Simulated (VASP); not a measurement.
# Co (P6_3/mmc) in VASP: single point with PBE

Aim: the single point of Co with PBE.

All numbers are computed with VASP 6.6.1; they aren't measurements. Logs are shortened: lines on timing, memory, paths and dates and some standing lists are left out, and cuts for length are marked.

### 1 The cell of the first run

It takes space group P6_3/mmc (No. 194, hexagonal). Conventional cell: a = 2.491 Å, b = 2.491 Å, c = 8.093 Å, α = 90.00°, β = 90.00°, γ = 120.00°. Co (site symmetry -3m) has 12 Co at 2.48 to 2.49 Å within 3.3 Å. Co (site symmetry -6m2) has 12 Co at 2.48 to 2.49 Å within 3.3 Å.

### 2 Single point, PBE, collinear spin, ferromagnetic start

File INCAR:

```
SYSTEM = Co
PREC = Accurate
ENCUT = 520
EDIFF = 1E-7
ISMEAR = 0
SIGMA = 0.1
LREAL = .False.
LASPH = .True.
NELM = 150
ALGO = Normal
ISIF = 2
LWAVE = .False.
LCHARG = .False.
ISPIN = 2
MAGMOM = 1.95 1.97 1.95 1.97
LORBIT = 11
LMAXMIX = 4
GGA = PE
NBANDS = 30
```

File KPOINTS:

```
Automatic mesh
0
Gamma
  18 18 6
  0 0 0
```

File POSCAR:

```
Co
1.0
    2.4914131128      0.0000000000      0.0000000000
   -1.2457065564      2.1576270470      0.0000000000
    0.0000000000      0.0000000000      8.0932147728
Co
4
Direct
    0.0000000000      0.0000000000      0.0000000000
    0.3333333333      0.6666666667      0.2500000000
    0.0000000000      0.0000000000      0.5000000000
    0.6666666667      0.3333333333      0.7500000000
```

Potentials or basis: VASP PAW PBE potentials, release 64 (Co).

Command:

```
> cat potpaw_PBE.64/Co/POTCAR > POTCAR
> mpirun -np 1 vasp_std > vasp.out
```

OUTCAR:

```text
SYSTEM = Co
   PREC = Accurate
   ENCUT = 520
   EDIFF = 1E-7
   ISMEAR = 0
   LREAL = .False.
   LASPH = .True.
   NELM = 150
   ISIF = 2
   ISPIN = 2
   LORBIT = 11
   GGA = PE

 ion  position               nearest neighbor table
   1  0.000  0.000  0.000-   2 2.48   4 2.48   2 2.48   4 2.48   4 2.48   2 2.48
   2  0.333  0.667  0.250-   1 2.48   3 2.48   1 2.48   3 2.48   1 2.48   3 2.48
   3  0.000  0.000  0.500-   2 2.48   4 2.48   2 2.48   4 2.48   4 2.48   2 2.48
   4  0.667  0.333  0.750-   1 2.48   3 2.48   1 2.48   3 2.48   1 2.48   3 2.48

  LATTYP: Found a hexagonal cell.
 ALAT       =     2.4914131128
 C/A-ratio  =     3.2484435163

  Lattice vectors:

 A1 = (   2.4914131128,   0.0000000000,   0.0000000000)
 A2 = (  -1.2457065564,   2.1576270470,   0.0000000000)
 A3 = (   0.0000000000,   0.0000000000,   8.0932147728)

Analysis of symmetry for initial positions (statically):
=====================================================================
 Subroutine PRICEL returns:
 Original cell was already a primitive cell.

 Routine SETGRP: Setting up the symmetry group for a
 hexagonal supercell.

 Subroutine GETGRP returns: Found 24 space group operations
 (whereof 12 operations were pure point group operations)
 out of a pool of 24 trial point group operations.

The static configuration has the point symmetry D_3d.
 The point group associated with its full space group is D_6h.

Analysis of symmetry for dynamics (positions and initial velocities):
=====================================================================
 Subroutine PRICEL returns:
 Original cell was already a primitive cell.

 Routine SETGRP: Setting up the symmetry group for a
 hexagonal supercell.

 Subroutine GETGRP returns: Found 24 space group operations
 (whereof 12 operations were pure point group operations)
 out of a pool of 24 trial point group operations.

The dynamic configuration has the point symmetry D_3d.
 The point group associated with its full space group is D_6h.

Analysis of structural, dynamic, and magnetic symmetry:
=====================================================================
 Subroutine PRICEL returns:
 Original cell was already a primitive cell.

 Routine SETGRP: Setting up the symmetry group for a
 hexagonal supercell.

 Subroutine GETGRP returns: Found 24 space group operations
 (whereof 12 operations were pure point group operations)
 out of a pool of 24 trial point group operations.

The overall configuration has the point symmetry D_3d.
 The point group associated with its full space group is D_6h.

 Subroutine INISYM returns: Found 24 space group operations
 (whereof 12 operations are pure point group operations),
 and found     1 'primitive' translations

----------------------------------------------------------------------------------------

                                     Primitive cell

  volume of cell :      43.5054

  direct lattice vectors                    reciprocal lattice vectors
     2.491413113  0.000000000  0.000000000     0.401378637  0.231736064  0.000000000
    -1.245706556  2.157627047  0.000000000     0.000000000  0.463472129  0.000000000
     0.000000000  0.000000000  8.093214773     0.000000000  0.000000000  0.123560294

  length of vectors
     2.491413113  2.491413113  8.093214773     0.463472129  0.463472129  0.123560294

  position of ions in fractional coordinates (direct lattice)
     0.000000000  0.000000000  0.000000000
     0.333333333  0.666666667  0.250000000
     0.000000000  0.000000000  0.500000000
     0.666666667  0.333333333  0.750000000

  ion indices of the primitive-cell ions
   primitive index   ion index
                 1           1
                 2           2
                 3           3
                 4           4

----------------------------------------------------------------------------------------

 KPOINTS: Automatic mesh

Automatic generation of k-mesh.
 Grid dimensions read from file:
 generate k-points for:   18   18    6

 Generating k-lattice:

  Cartesian coordinates                     Fractional coordinates (reciprocal lattice)
     0.022298813  0.012874226  0.000000000     0.055555556  0.000000000  0.000000000
     0.000000000  0.025748452  0.000000000     0.000000000  0.055555556  0.000000000
     0.000000000  0.000000000  0.020593382     0.000000000  0.000000000  0.166666667

  Length of vectors
     0.025748452  0.025748452  0.020593382

  Shift w.r.t. Gamma in fractional coordinates (k-lattice)
     0.000000000  0.000000000  0.000000000

 Subroutine IBZKPT returns following result:
 ===========================================

 Found    148 irreducible k-points:

 Following reciprocal coordinates:
            Coordinates               Weight
  0.000000  0.000000  0.000000      1.000000
  0.055556  0.000000  0.000000      6.000000
  0.111111  0.000000  0.000000      6.000000
  0.166667 -0.000000  0.000000      6.000000
  0.222222 -0.000000  0.000000      6.000000
  0.277778  0.000000  0.000000      6.000000
[... 16 lines left out ...]
  0.333333  0.111111  0.000000     12.000000
  0.388889  0.111111  0.000000     12.000000
 [... further k-points ...]
   k-points           NKPTS =    148   k-points in BZ     NKDIM =    148   number of bands    NBANDS=     30
   number of dos      NEDOS =    301   number of ions     NIONS =      4
   total plane-waves  NPLWV =  24000
   dimension x,y,z NGX =    20 NGY =   20 NGZ =   60
   dimension x,y,z NGXF=    40 NGYF=   40 NGZF=  120
   ions per type =               4
   NGX,Y,Z   is equivalent  to a cutoff of  13.35, 13.35, 12.32 a.u.
   NGXF,Y,Z  is equivalent  to a cutoff of  26.69, 26.69, 24.65 a.u.
 SYSTEM =  Co
   PREC   = accura    normal or accurate (medium, high low for compatibility)
   ISTART =      0    job   : 0-new  1-cont  2-samecut
   ICHARG =      2    charge: 1-file 2-atom 10-const
   ISPIN  =      2    spin polarized calculation?
   LNONCOLLINEAR =      F non collinear calculations
   LSORBIT =      F    spin-orbit coupling
   LASPH  =      T    aspherical Exc in radial PAW
   ENCUT  =  520.0 eV  38.22 Ry    6.18 a.u.   4.63  4.63 15.05*2*pi/ulx,y,z
   NELM   =    150;   NELMIN=  2; NELMDL= -5     # of ELM steps
   EDIFF  = 0.1E-06   stopping-criterion for ELM
   LREAL  =      F    real-space projection
   EDIFFG = 0.1E-05   stopping-criterion for IOM
   NSW    =      0    number of steps for IOM
   IBRION =     -1    ionic relax: 0-MD 1-quasi-New 2-CG
   NFREE  =      0    steps in history (QN), initial steepest desc. (CG)
   ISIF   =      2    stress and relaxation
   ISYM   =      2    0-nonsym 1-usesym 2-fastsym
   POTIM  = 0.5000    time-step for ionic-motion
   TEBEG  =    0.0;   TEEND  =   0.0 temperature during run
   PSTRESS=    0.0 pullay stress
   NELECT =      36.0000    total number of electrons
   NUPDOWN=      -1.0000    fix difference up-down
   EMIN   =  10.00;   EMAX   =-10.00  energy-range for DOS
   EFERMI =   0.00;   METHOD = LEGACY
   ISMEAR =     0;   SIGMA  =   0.10  broadening in eV -4-tet -1-fermi 0-gaus
   EFERMI_NEDOS =   21; number of points for ismear=-14 and -15
   IALGO  =     38    algorithm
   IMIX   =      4    mixing-type and parameters
     AMIX     =   0.40;   BMIX     =  1.00
     AMIX_MAG =   1.60;   BMIX_MAG =  1.00
  volume/ion in A,a.u.               =      10.88        73.40
  Fermi-wavevector in a.u.,A,eV,Ry     =   1.536955  2.904425 32.140117  2.362232
  Thomas-Fermi vector in A             =   2.643532
   LORBIT       =     11    0 simple, 1 ext, 2 COOP (PROOUT), +10 PAW based schemes
   GGA     = PE    functional components
   LHFCALC =     F    Hartree Fock is set to
   AEXX    =    0.0000 exact exchange contribution
   IVDW    =     0    specifies the selected vdW correction
   LEPSILON=     F    determine dielectric tensor
   LRPA    =     F    only Hartree local field effects (RPA)
 spin polarized calculation
 Gauss-broadening in eV      SIGMA  =   0.10
  energy-cutoff  :      520.00
  volume of cell :       43.51
 maximum number of plane-waves:      1194
 NGX is ok and might be reduce to    20
   NGX =  9   NGY =  9   NGZ = 31

 number of electron      36.0000001 magnetization       6.4878561

 Free energy of the ion-electron system (eV)
  ---------------------------------------------------
  ext. energy  EPLUGINS =         0.00000000
  ---------------------------------------------------
  free energy    TOTEN  =       -28.13099917 eV

  energy without entropy =      -28.11379326  energy(sigma->0) =      -28.12239621

 E-fermi :  10.2891     XC(G=0): -13.3900

 val. band max:       10.2878875837   @ k =   0.0556   0.0000   0.0000
 cond. band min:      10.2923490219   @ k =   0.1667  -0.0000   0.3333
 fundamental gap:      0.0044614382
 Fermi energy:        10.2890502000

 spin component 1

 k-point     1 :       0.0000    0.0000    0.0000
  band No.  band energies     occupation
      1       1.3228      1.00000
      2       3.5379      1.00000
      3       3.5618      1.00000
      4       5.1128      1.00000
      5       7.2853      1.00000
      6       7.3148      1.00000
[... 781 lines left out ...]
     29      22.7265      0.00000
     30      23.5944      0.00000

 [... further k-points ...]

 spin component 2

 k-point     1 :       0.0000    0.0000    0.0000
  band No.  band energies     occupation
      1       1.3276      1.00000
      2       3.6235      1.00000
      3       3.6273      1.00000
      4       6.0341      1.00000
      5       8.6197      1.00000
      6       8.6838      1.00000
[... 781 lines left out ...]
     29      23.0423      0.00000
     30      24.0581      0.00000

 [... further k-points ...]

------------------------ aborting loop because EDIFF is reached ----------------------------------------

  FORCE on cell =-STRESS in cart. coord.  units (eV):
  Direction    XX          YY          ZZ          XY          YZ          ZX
  --------------------------------------------------------------------------------------
  -------------------------------------------------------------------------------------
  Total       -0.1810090     -0.1810090     -0.1941556      0.0000000      0.0000000      0.0000000
  in kB       -6.6660362     -6.6660362     -7.1501848      0.0000000      0.0000000      0.0000000
  external PRESSURE =      -6.8274191 kB  Pullay stress =       0.0000000 kB

 VOLUME and BASIS-vectors are now :
 -----------------------------------------------------------------------------
  energy-cutoff  :      520.00
  volume of cell :       43.51
      direct lattice vectors                 reciprocal lattice vectors
     2.491413113  0.000000000  0.000000000     0.401378637  0.231736064  0.000000000
    -1.245706556  2.157627047  0.000000000     0.000000000  0.463472129  0.000000000
     0.000000000  0.000000000  8.093214773     0.000000000  0.000000000  0.123560294

 POSITION                                       TOTAL-FORCE (eV/Angst)
 -----------------------------------------------------------------------------------
      0.00000      0.00000      0.00000         0.000000      0.000000     -0.000000
     -0.00000      1.43842      2.02330         0.000000      0.000000      0.000000
      0.00000      0.00000      4.04661         0.000000      0.000000     -0.000000
      1.24571      0.71921      6.06991        -0.000000      0.000000      0.000000
 -----------------------------------------------------------------------------------
    total drift:                                0.000000     -0.000000      0.000000

  FREE ENERGIE OF THE ION-ELECTRON SYSTEM (eV)
  ---------------------------------------------------
  free  energy   TOTEN  =       -28.1309991690 eV

  energy  without entropy=      -28.1137932590  energy(sigma->0) =      -28.12239621

 total charge

# of ion       s       p       d       tot
------------------------------------------
    1        0.489   0.519   7.262   8.270
    2        0.488   0.522   7.255   8.265
    3        0.489   0.519   7.262   8.270
    4        0.488   0.522   7.255   8.265
--------------------------------------------------
tot          1.954   2.081  29.034  33.069

 magnetization (x)

# of ion       s       p       d       tot
------------------------------------------
    1       -0.014  -0.050   1.697   1.632
    2       -0.014  -0.052   1.715   1.650
    3       -0.014  -0.050   1.697   1.632
    4       -0.014  -0.052   1.715   1.650
--------------------------------------------------
tot         -0.055  -0.205   6.824   6.564
```

Wall time 14 min (1 thread of Intel Xeon 8259CL, shared host); peak memory 0.37 GiB.

What came out:

* Free energy: -28.1310 eV
* Pressure: -0.7 GPa
* Net moment: 6.49 μB per cell
* Site moments: Co +1.63, +1.65 (each value once) μB
* Valence electrons inside the program's atomic spheres: Co 8.27

Levels at points of the mesh, in eV from the Fermi level:
Spin up:
| k point | band 19 | band 20 | band 21 | band 22 | band 23 | band 24 | band 25 | band 26 |
| --- | --- | --- | --- | --- | --- | --- | --- | --- |
| (0.00, 0.00, 0.00) | -1.53 | -1.21 | -1.21 | -0.82 | -0.82 | -0.20 | 6.21 | 14.81 |
| (0.50, 0.00, 0.00) | -0.58 | -0.55 | 0.25 | 1.36 | 2.41 | 3.03 | 6.87 | 6.89 |
| (0.00, 0.00, 0.50) | -1.68 | -1.68 | -0.99 | -0.99 | -0.99 | -0.99 | 9.24 | 9.24 |
| (0.50, 0.00, 0.50) | -0.61 | -0.61 | 1.20 | 1.20 | 2.74 | 2.74 | 7.24 | 7.24 |
Spin down:
```tsv
k point	band 12	band 13	band 14	band 15	band 16	band 17
(0.00, 0.00, 0.00)	-0.84	-0.84	-0.80	-0.80	-0.25	0.04
(0.50, 0.00, 0.00)	-0.11	-0.08	0.49	1.14	1.18	1.19
(0.00, 0.00, 0.50)	-1.04	-0.95	-0.95	-0.95	-0.95	0.22
(0.50, 0.00, 0.50)	-0.85	-0.24	-0.24	0.80	0.80	1.15
```
